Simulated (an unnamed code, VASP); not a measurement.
Two plane-wave programs on ZrO2

```
CELL_PARAMETERS angstrom
0.00000 2.55286 2.54172
2.55286 0.00000 2.54172
2.55286 2.55286 0.00000
ATOMIC_POSITIONS crystal
Zr 0.00000 0.00000 0.00000
O 0.25000 0.25000 0.25000
O 0.75000 0.75000 0.75000
```

Change from the starting cell: epitaxial_xy strain +0.3%.

Alike in both runs: task single point; functional HSE06; k mesh 6 × 6 × 6; no spin polarisation.

```csv
,VASP,unnamed code
version,VASP 6.6.1,unnamed code
potentials or method,"VASP PAW PBE potentials, release 64 (Zr_sv, O)","plane waves, PAW"
plane-wave cutoff (eV),520,420
occupations,"gaussian, width 0.01 eV",fixed
valence electrons in the cell,24,24
```

```csv
,VASP,unnamed code,unnamed code less VASP
gap on the k mesh at the Fermi level (eV),4.90,4.91,+0.012
pressure (GPa),-3.8,-4.3,-0.46
"traceless stress, the component that is largest in VASP (GPa)",1.35,1.35,+0.002
```

The unnamed code's warnings: stress exchange threshold loose, stress scf threshold loose.
